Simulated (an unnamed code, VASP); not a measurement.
GaP in VASP and in the unnamed code

INCAR

```
  ALGO = Normal
  EDIFF = 1E-7
  ENCUT = 520
  GGA = CA
  ISIF = 2
  ISMEAR = 0
  LASPH = True
  LCHARG = True
  LELF = True
  LREAL = False
  LVHAR = True
  LWAVE = False
  NBANDS = 26
  NELM = 60
  PREC = Accurate
  SIGMA = 0.05
```

File KPOINTS:

```
k-points
0
Gamma
  9 9 9
```

File POSCAR:

```
GaP
1.0
    2.0511306178      1.1842208143      5.6780765183
   -2.0511306178      1.1842208143      5.6780765183
    0.0000000000     -2.3684416287      5.6780765183
Ga P
2 2
Direct
    0.4359784395      0.4359784395      0.4359784395
    0.5640215605      0.5640215605      0.5640215605
    0.0580350955      0.0580350955      0.0580350955
    0.9419649045      0.9419649045      0.9419649045
```

Input for the unnamed code:

```yaml
crystal:
  lattice:
    - [2.0511306178, 1.1842208143, 5.6780765183]
    - [-2.0511306178, 1.1842208143, 5.6780765183]
    - [0.0, -2.3684416287, 5.6780765183]
  atoms:
    - { symbol: Ga, position: [0.4359784395, 0.4359784395, 0.4359784395] }
    - { symbol: Ga, position: [0.5640215605, 0.5640215605, 0.5640215605] }
    - { symbol: P, position: [0.0580350955, 0.0580350955, 0.0580350955] }
    - { symbol: P, position: [0.9419649045, 0.9419649045, 0.9419649045] }
basis:
  ecutwfc: 420
kpoints:
  mp_grid: { grid: [9, 9, 9] }
hamiltonian:
  xc: lda
  pseudopotentials: { kind: paw, paw: { folder: soft_1 } }
scf:
  occupations: { method: gaussian, width: 0.05 }
output:
  forces: true
  stress: true
  eigenvalues: true
```

Alike in both runs: task single point; functional LDA; k mesh 9 × 9 × 9; occupations gaussian, width 0.05 eV; no spin polarisation.

|  | VASP | unnamed code |
| --- | --- | --- |
| version | VASP 6.6.1 | unnamed code |
| potentials or method | VASP PAW LDA potentials, release 64 (Ga_d, P) | scalar-relativistic, plane waves, PAW |
| plane-wave cutoff (eV) | 520 | 420 |
| valence electrons in the cell | 36 | 36 |

```csv
,VASP,unnamed code,unnamed code less VASP
gap on the k mesh at the Fermi level (eV),none,none,-
pressure (GPa),2.4,2.4,-0.02
"traceless stress, the component that is largest in VASP (GPa)",26.84,26.94,+0.099
rms of the force components (eV/Å),1.730,1.757,+0.0274
```

The unnamed code warns that its potentials were made for another functional, while VASP's fit it. LDA's correlation is that of Perdew and Zunger in VASP and of Perdew and Wang (1992) in the unnamed code. Atom by atom the forces differ by 0.043 eV/Å (rms over components). A gap of «none» marks a metal or a gap that the smearing closes.

Time and hardware:

|  | VASP | unnamed code |
| --- | --- | --- |
| wall time | not given | 8.3 s |
| run on | 1 core | 1 thread |
| processor | Intel Xeon 6975P-C (Granite Rapids) | Intel Xeon Platinum 8259CL (Skylake/Cascade Lake) |
| launch command | `mpirun -np 1 vasp_std > vasp.out` | `dft run input.yaml --threads 1 --pin off --max-ram 2048MiB --backend cpu --events-out ev --progress --plain --runs-dir out` |

Each run was timed once on a host shared with other jobs, which can slow it. A time includes anything else that the run computed. The unnamed code was a development build. These times show the scale of the cost.
